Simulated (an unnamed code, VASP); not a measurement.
## CdSe: VASP beside the unnamed code

```
Cd Se
1.0
     0.00000    3.06780    3.06780
     3.06780    0.00000    3.06780
     3.06780    3.06780    0.00000
Cd Se
1 1
Direct
  0.00000 0.00000 0.00000
  0.75000 0.75000 0.75000
```

Alike in both runs: task single point; functional PBE; k mesh 8 × 8 × 8; occupations fermi-dirac, width 0.02 eV; no spin polarisation.

```csv
,VASP,unnamed code
version,VASP 6.6.1,unnamed code
potentials or method,"VASP PAW PBE potentials, release 64 (Cd, Se)","plane waves, PAW"
plane-wave cutoff (eV),500,420
valence electrons in the cell,18,36
```

The unnamed code gave:

| Property | Result |
| --- | --- |
| pressure (GPa) | 1.4 |

Question: What did VASP give for the same quantities?

Answer: Pressure (GPa): 1.7.

VASP's potentials hold 18 valence electrons a cell and the unnamed code's 36, so a difference there can come from the potentials and not from the codes.

Run times:

- unnamed code: 1.3 s of wall time on 4 threads of an Arm Neoverse V1, started by `dft run input.yaml --threads 4 --pin off --max-ram 4608MiB --backend cpu --events-out ev --progress --plain --runs-dir out`.

Each run was timed once on a shared host, so it is rough. A time includes anything else that the run computed. The unnamed code was a development build. These times show the scale of the cost.
